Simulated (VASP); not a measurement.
# Pb (Fm-3m) in VASP: single point with PBEsol

Aim: the single point of Pb with PBEsol.

All numbers are computed with VASP 6.6.1; they aren't measurements. Logs are shortened: lines on timing, memory, paths and dates and some standing lists are left out, and cuts for length are marked.

**1. The cell of the first run**

The structure is cubic, space group Fm-3m (No. 225). The conventional cell has a = 4.934 Å, b = 4.934 Å, c = 4.934 Å, α = 90.00°, β = 90.00°, γ = 90.00°. Pb (site symmetry m-3m) has 12 Pb at 3.49 Å within 4.6 Å.

**2. Single point, PBEsol**

INCAR reads:

```
PREC     = Accurate       # precision mode
ENCUT    = 500            # plane-wave cutoff, eV
EDIFF    = 1E-6           # SCF threshold, eV
ISMEAR   = 0              # smearing method
SIGMA    = 0.1            # smearing width, eV
LREAL    = False          # projectors in reciprocal space
LASPH    = True           # aspherical terms in the spheres
NELM     = 120            # most SCF steps
ALGO     = Normal         # electronic algorithm
ISIF     = 2              # what is computed and relaxed
LWAVE    = False          # write WAVECAR
LCHARG   = False          # write CHGCAR
GGA      = PS             # functional
NBANDS   = 13             # bands
GGA_COMPAT= False
```

KPOINTS reads:

```
Automatic mesh
0
Gamma
  14 14 14
```

POSCAR reads:

```
Pb
1.0
    0.0000000000      2.4670636820      2.4670636820
    2.4670636820      0.0000000000      2.4670636820
    2.4670636820      2.4670636820      0.0000000000
Pb
1
Direct
    0.0000000000      0.0000000000      0.0000000000
```

Potentials or basis: VASP PAW PBE potentials, release 64 (Pb_d).

On the command line:

```
> cat potpaw_PBE.64/Pb_d/POTCAR > POTCAR
> mpirun -np 1 vasp_std > vasp.out
```

OUTCAR:

```text
PREC = Accurate
   ENCUT = 500
   EDIFF = 1E-6
   ISMEAR = 0
   LREAL = False
   LASPH = True
   NELM = 120
   ISIF = 2
   GGA = PS

 ion  position               nearest neighbor table
   1  0.000  0.000  0.000-

  LATTYP: Found a face centered cubic cell.
 ALAT       =     4.9341273640

  Lattice vectors:

 A1 = (   0.0000000000,   2.4670636820,   2.4670636820)
 A2 = (   2.4670636820,   0.0000000000,   2.4670636820)
 A3 = (   2.4670636820,   2.4670636820,   0.0000000000)

Analysis of symmetry for initial positions (statically):
=====================================================================
 Subroutine PRICEL returns:
 Original cell was already a primitive cell.

 Routine SETGRP: Setting up the symmetry group for a
 face centered cubic supercell.

 Subroutine GETGRP returns: Found 48 space group operations
 (whereof 48 operations were pure point group operations)
 out of a pool of 48 trial point group operations.

The static configuration has the point symmetry O_h .

Analysis of symmetry for dynamics (positions and initial velocities):
=====================================================================
 Subroutine PRICEL returns:
 Original cell was already a primitive cell.

 Routine SETGRP: Setting up the symmetry group for a
 face centered cubic supercell.

 Subroutine GETGRP returns: Found 48 space group operations
 (whereof 48 operations were pure point group operations)
 out of a pool of 48 trial point group operations.

The dynamic configuration has the point symmetry O_h .

 Subroutine INISYM returns: Found 48 space group operations
 (whereof 48 operations are pure point group operations),
 and found     1 'primitive' translations

----------------------------------------------------------------------------------------

                                     Primitive cell

  volume of cell :      30.0311

  direct lattice vectors                    reciprocal lattice vectors
     0.000000000  2.467063682  2.467063682    -0.202670083  0.202670083  0.202670083
     2.467063682  0.000000000  2.467063682     0.202670083 -0.202670083  0.202670083
     2.467063682  2.467063682  0.000000000     0.202670083  0.202670083 -0.202670083

  length of vectors
     3.488954918  3.488954918  3.488954918     0.351034880  0.351034880  0.351034880

  position of ions in fractional coordinates (direct lattice)
     0.000000000  0.000000000  0.000000000

  ion indices of the primitive-cell ions
   primitive index   ion index
[... 81 lines left out ...]
   POTIM  = 0.5000    time-step for ionic-motion
   TEBEG  =    0.0;   TEEND  =   0.0 temperature during run
   PSTRESS=    0.0 pullay stress
   NELECT =      14.0000    total number of electrons
   NUPDOWN=      -1.0000    fix difference up-down
   EMIN   =  10.00;   EMAX   =-10.00  energy-range for DOS
   EFERMI =   0.00;   METHOD = LEGACY
   ISMEAR =     0;   SIGMA  =   0.10  broadening in eV -4-tet -1-fermi 0-gaus
   EFERMI_NEDOS =   21; number of points for ismear=-14 and -15
   IALGO  =     38    algorithm
   IMIX   =      4    mixing-type and parameters
     AMIX     =   0.40;   BMIX     =  1.00
     AMIX_MAG =   1.60;   BMIX_MAG =  1.00
  volume/ion in A,a.u.               =      30.03       202.66
  Fermi-wavevector in a.u.,A,eV,Ry     =   1.269386  2.398792 21.923634  1.611342
  Thomas-Fermi vector in A             =   2.402430
   LORBIT       =      0    0 simple, 1 ext, 2 COOP (PROOUT), +10 PAW based schemes
   GGA     = PS    functional components
   LHFCALC =     F    Hartree Fock is set to
   AEXX    =    0.0000 exact exchange contribution
   IVDW    =     0    specifies the selected vdW correction
   LEPSILON=     F    determine dielectric tensor
   LRPA    =     F    only Hartree local field effects (RPA)
 non-spin polarized calculation
 Gauss-broadening in eV      SIGMA  =   0.10
  energy-cutoff  :      500.00
  volume of cell :       30.03
 maximum number of plane-waves:       778
 NGX is ok and might be reduce to    28

 number of electron      13.9999999 magnetization

 Free energy of the ion-electron system (eV)
  ---------------------------------------------------
  ext. energy  EPLUGINS =         0.00000000
  ---------------------------------------------------
  free energy    TOTEN  =        -4.00366291 eV

  energy without entropy =       -4.00158201  energy(sigma->0) =       -4.00262246

 E-fermi :   7.2426     XC(G=0): -10.3876

 val. band max:        7.2398035418   @ k =  -0.2857   0.2857   0.0714
 cond. band min:       7.2578025367   @ k =   0.3571   0.2143   0.0000
 fundamental gap:      0.0179989949
 Fermi energy:         7.2426152594

 k-point     1 :       0.0000    0.0000    0.0000
  band No.  band energies     occupation
      1      -9.7846      2.00000
      2      -9.7846      2.00000
      3      -9.7846      2.00000
      4      -9.6383      2.00000
      5      -9.6383      2.00000
      6      -4.6252      2.00000
      7      14.6972      0.00000
      8      14.6972      0.00000
      9      14.6972      0.00000
     10      16.9786      0.00000
     11      18.6484      0.00000
     12      19.7596      0.00000
     13      19.7596      0.00000
[... 354 lines left out ...]
  band No.  band energies     occupation
      1      -9.8278      2.00000
      2      -9.7246      2.00000
      3      -9.6951      2.00000
      4      -9.6520      2.00000
      5      -9.5666      2.00000
      6      -3.1751      2.00000
      7       8.4672      0.00000
      8      11.9715      0.00000
      9      12.2321      0.00000
     10      15.6586      0.00000
     11      17.2802      0.00000
     12      21.0606      0.00000
     13      21.6592      0.00000

 [... further k-points ...]

------------------------ aborting loop because EDIFF is reached ----------------------------------------

  FORCE on cell =-STRESS in cart. coord.  units (eV):
  Direction    XX          YY          ZZ          XY          YZ          ZX
  --------------------------------------------------------------------------------------
  -------------------------------------------------------------------------------------
  Total       -0.0115052     -0.0115052     -0.0115052     -0.0000000      0.0000000      0.0000000
  in kB       -0.6138100     -0.6138100     -0.6138100     -0.0000000      0.0000000      0.0000000
  external PRESSURE =      -0.6138100 kB  Pullay stress =       0.0000000 kB

 VOLUME and BASIS-vectors are now :
 -----------------------------------------------------------------------------
  energy-cutoff  :      500.00
  volume of cell :       30.03
      direct lattice vectors                 reciprocal lattice vectors
     0.000000000  2.467063682  2.467063682    -0.202670083  0.202670083  0.202670083
     2.467063682  0.000000000  2.467063682     0.202670083 -0.202670083  0.202670083
     2.467063682  2.467063682  0.000000000     0.202670083  0.202670083 -0.202670083

 POSITION                                       TOTAL-FORCE (eV/Angst)
 -----------------------------------------------------------------------------------
      0.00000      0.00000      0.00000        -0.000000     -0.000000     -0.000000
 -----------------------------------------------------------------------------------
    total drift:                               -0.000000     -0.000000     -0.000000

  FREE ENERGIE OF THE ION-ELECTRON SYSTEM (eV)
  ---------------------------------------------------
  free  energy   TOTEN  =        -4.0036629075 eV

  energy  without entropy=       -4.0015820071  energy(sigma->0) =       -4.00262246
```

Wall time 34 s (1 thread of Intel Xeon 8481C, shared host); peak memory 0.18 GiB.

Results:

```
Free energy            : -4.0037 eV
Pressure               : -0.1 GPa
Band gap on the k mesh : zero (bands 7 and 8 overlap by 9.08 eV)
```

Levels at points of the mesh, in eV from the Fermi level:
```csv
k point,band 5,band 6,band 7,band 8,band 9,band 10
"(0.00, 0.00, 0.00)",-16.88,-11.87,7.45,7.45,7.45,9.74
"(0.50, 0.00, 0.00)",-16.74,-8.18,-4.30,5.59,5.59,9.20
"(0.50, 0.50, 0.00)",-16.71,-6.74,-3.36,2.02,2.02,5.36
```

Caveat: the PAW data sets were made with another functional, which shifts forces and pressure a little; spin-orbit coupling is left out, which moves the levels of the heavy elements.
